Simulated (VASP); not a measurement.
# Li16C (a cell with a defect) in VASP: a series of runs, part 2 of 2

VASP 6.6.1. The steps go on from the part before.

## 3. Single point, PBE+D3(BJ)

Contents of INCAR:

```
SYSTEM = Li16C
PREC = Accurate
ENCUT = 520
EDIFF = 1E-6
ISMEAR = -1
SIGMA = 0.05
LREAL = Auto
LASPH = .True.
NELM = 100
ALGO = Normal
ISIF = 2
LWAVE = .False.
LCHARG = .False.
GGA = PE
IVDW = 12
NBANDS = 40
```

Contents of KPOINTS:

```
Automatic mesh
0
Gamma
  4 4 4
  0 0 0
```

Contents of POSCAR:

```
Li16C
1.0
    6.9800000000      0.0000000000      0.0000000000
    0.0000000000      6.9800000000      0.0000000000
    0.0000000000      0.0000000000      6.9800000000
Li C
16 1
Direct
    0.0000407485     -0.0297160193      0.0331776899
    0.5001429292     -0.0301991032     -0.0234643111
    0.0000402815      0.5295337770      0.0331483696
    0.0001330383      0.0579352530      0.4030872125
    0.2797220992      0.2499756265      0.2169433324
    0.5001428922      0.5301363030     -0.0235510024
    0.5000465347      0.0373774489      0.5412790189
    0.7205569698      0.2499765901      0.2169776186
    0.0001340179      0.4420169151      0.4031914749
    0.2803052688      0.7499176076      0.2735303411
    0.1920641746      0.2499106920      0.8470412548
    0.5000463349      0.4625074593      0.5412961888
    0.7198029829      0.7499168880      0.2736637921
    0.8080481961      0.2499103685      0.8468764012
    0.2127439021      0.7499736793      0.7088160122
    0.7874534529      0.7499733353      0.7087826297
    0.0001300164      0.2499146191      0.1249983967
```

Potentials or basis: VASP PAW PBE potentials, release 64 (Li_sv, C).

On the command line:

```console
cat potpaw_PBE.64/Li_sv/POTCAR potpaw_PBE.64/C/POTCAR > POTCAR
mpirun -np 1 vasp_std > vasp.out
```

OUTCAR:

```text
SYSTEM = Li16C
   PREC = Accurate
   ENCUT = 520
   EDIFF = 1E-6
   ISMEAR = -1
   LREAL = Auto
   LASPH = .True.
   NELM = 100
   ISIF = 2
   GGA = PE
   IVDW = 12
 IVDW          = 12

 ion  position               nearest neighbor table
   1  0.000  0.970  0.033-  17 2.05
   2  0.500  0.970  0.977-
   3  0.000  0.530  0.033-  17 2.05
   4  0.000  0.058  0.403-
   5  0.280  0.250  0.217-  17 2.05
   6  0.500  0.530  0.976-
   7  0.500  0.037  0.541-
   8  0.721  0.250  0.217-  17 2.05
   9  0.000  0.442  0.403-
  10  0.280  0.750  0.274-
  11  0.192  0.250  0.847-
  12  0.500  0.463  0.541-
  13  0.720  0.750  0.274-
  14  0.808  0.250  0.847-
  15  0.213  0.750  0.709-
  16  0.787  0.750  0.709-
  17  0.000  0.250  0.125-   8 2.05   3 2.05   1 2.05   5 2.05

  LATTYP: Found a simple cubic cell.
 ALAT       =     6.9800000000

  Lattice vectors:

 A1 = (   6.9800000000,   0.0000000000,   0.0000000000)
 A2 = (   0.0000000000,   6.9800000000,   0.0000000000)
 A3 = (   0.0000000000,   0.0000000000,   6.9800000000)

Analysis of symmetry for initial positions (statically):
=====================================================================
 Subroutine PRICEL returns:
 Original cell was already a primitive cell.

 Routine SETGRP: Setting up the symmetry group for a
 simple cubic supercell.

 Subroutine GETGRP returns: Found  1 space group operations
 (whereof  1 operations were pure point group operations)
 out of a pool of 48 trial point group operations.

The static configuration has the point symmetry C_1 .

Analysis of symmetry for dynamics (positions and initial velocities):
=====================================================================
 Subroutine PRICEL returns:
[... 159 lines left out ...]
     AMIX_MAG =   1.60;   BMIX_MAG =  1.00
  volume/ion in A,a.u.               =      20.00       134.99
  Fermi-wavevector in a.u.,A,eV,Ry     =   0.875428  1.654319 10.427158  0.766374
  Thomas-Fermi vector in A             =   1.995098
   LORBIT       =      0    0 simple, 1 ext, 2 COOP (PROOUT), +10 PAW based schemes
   GGA     = PE    functional components
   LHFCALC =     F    Hartree Fock is set to
   AEXX    =    0.0000 exact exchange contribution
   IVDW    =    12    specifies the selected vdW correction
   LEPSILON=     F    determine dielectric tensor
   LRPA    =     F    only Hartree local field effects (RPA)
 non-spin polarized calculation
  energy-cutoff  :      520.00
  volume of cell :      340.07
 maximum number of plane-waves:      9183
 NGX is ok and might be reduce to    54

 number of electron      51.9999989 magnetization

 Free energy of the ion-electron system (eV)
  ---------------------------------------------------
  ext. energy  EPLUGINS =         0.00000000
  ---------------------------------------------------
  free energy    TOTEN  =       -38.00241635 eV

  energy without entropy =      -37.95079785  energy(sigma->0) =      -37.97660710

 E-fermi :   0.4721     XC(G=0):  -7.0272

 val. band max:        0.4713748873   @ k =   0.5000   0.0000   0.5000
 cond. band min:       0.4733147652   @ k =   0.2500   0.0000   0.5000
 fundamental gap:      0.0019398779
 Fermi energy:         0.4720626320

 k-point     1 :       0.0000    0.0000    0.0000
  band No.  band energies     occupation
      1     -46.2283      2.00000
      2     -46.2211      2.00000
      3     -46.2202      2.00000
      4     -46.2197      2.00000
      5     -46.2183      2.00000
      6     -46.2129      2.00000
[... 973 lines left out ...]
     37       4.2198      0.00000
     38       4.4632      0.00000

 [... further k-points ...]

 [bands above 38 left out]

------------------------ aborting loop because EDIFF is reached ----------------------------------------

 Edisp (eV)   -2.74287

 E8    (eV) :    -1.1345

  FORCE on cell =-STRESS in cart. coord.  units (eV):
  Direction    XX          YY          ZZ          XY          YZ          ZX
  --------------------------------------------------------------------------------------
  -------------------------------------------------------------------------------------
  Total      -4.20500    -4.18418    -6.82831     0.00047    -0.00016    -0.00011
  in kB     -19.81118   -19.71307   -32.17046     0.00223    -0.00075    -0.00052
  external pressure =      -23.90 kB  Pullay stress =        0.00 kB

 VOLUME and BASIS-vectors are now :
 -----------------------------------------------------------------------------
  energy-cutoff  :      520.00
  volume of cell :      340.07
      direct lattice vectors                 reciprocal lattice vectors
     6.980000000  0.000000000  0.000000000     0.143266476  0.000000000  0.000000000
     0.000000000  6.980000000  0.000000000     0.000000000  0.143266476  0.000000000
     0.000000000  0.000000000  6.980000000     0.000000000  0.000000000  0.143266476

 POSITION                                       TOTAL-FORCE (eV/Angst)
 -----------------------------------------------------------------------------------
      0.00028      6.77258      0.23158         0.000545     -0.008393      0.005865
      3.49100      6.76921      6.81622         0.000311     -0.001821     -0.002137
      0.00028      3.69615      0.23138         0.000380      0.008197      0.005257
      0.00093      0.40439      2.81355         0.000348      0.009188      0.000052
      1.95246      1.74483      1.51426         0.004515      0.000241     -0.006314
      3.49100      3.70035      6.81561        -0.000059      0.001720     -0.001919
[... 9 lines left out ...]
      5.49643      5.23481      4.94730        -0.002676      0.000292     -0.001924
      0.00091      1.74440      0.87249         0.001712     -0.000697     -0.000644
 -----------------------------------------------------------------------------------
    total drift:                               -0.003515     -0.003006      0.006667

  FREE ENERGIE OF THE ION-ELECTRON SYSTEM (eV)
  ---------------------------------------------------
  free  energy   TOTEN  =       -40.7452910974 eV

  energy  without entropy=      -40.6936725879  energy(sigma->0) =      -40.71948184
```

stdout:

```text
POSCAR found type information on POSCAR LiC
 POSCAR found :  2 types and      17 ions
 scaLAPACK will be used
 LDA part: xc-table for (Slater+PW92), standard interpolation
 POSCAR, INCAR and KPOINTS ok, starting setup
 FFT: planning ... GRIDC
 FFT: planning ... GRID_SOFT
 FFT: planning ... GRID
 WAVECAR not read
 entering main loop
```

Run time: 30 min. Hardware: 1 thread of Oxide Virtual Turin-like, shared host; peak memory 0.51 GiB.

What came out:

```
Free energy                : -40.7453 eV
Largest force              : 0.014 eV/Å
Band gap on the k mesh     : zero (bands 26 and 27 overlap by 0.25 eV)
Dispersion energy per atom : -0.161 eV
```

Forces on the atoms (eV/Å):
```
Li   0.001 -0.008  0.006
Li   0.000 -0.002 -0.002
Li   0.000  0.008  0.005
Li   0.000  0.009  0.000
Li   0.005  0.000 -0.006
Li   0.000  0.002 -0.002
Li   0.000 -0.005 -0.004
Li  -0.008  0.000 -0.007
Li   0.000 -0.009 -0.001
Li  -0.002  0.000  0.005
Li  -0.012  0.000  0.005
Li   0.000  0.005 -0.004
Li   0.002  0.001  0.004
Li   0.013  0.000  0.005
Li   0.002  0.000 -0.002
Li  -0.003  0.000 -0.002
C    0.002 -0.001 -0.001
```

Caveat: the cutoff is under 1.25 times the usual one of these potentials, so pressure, stress and relaxed cells hold a basis-set (Pulay) error.
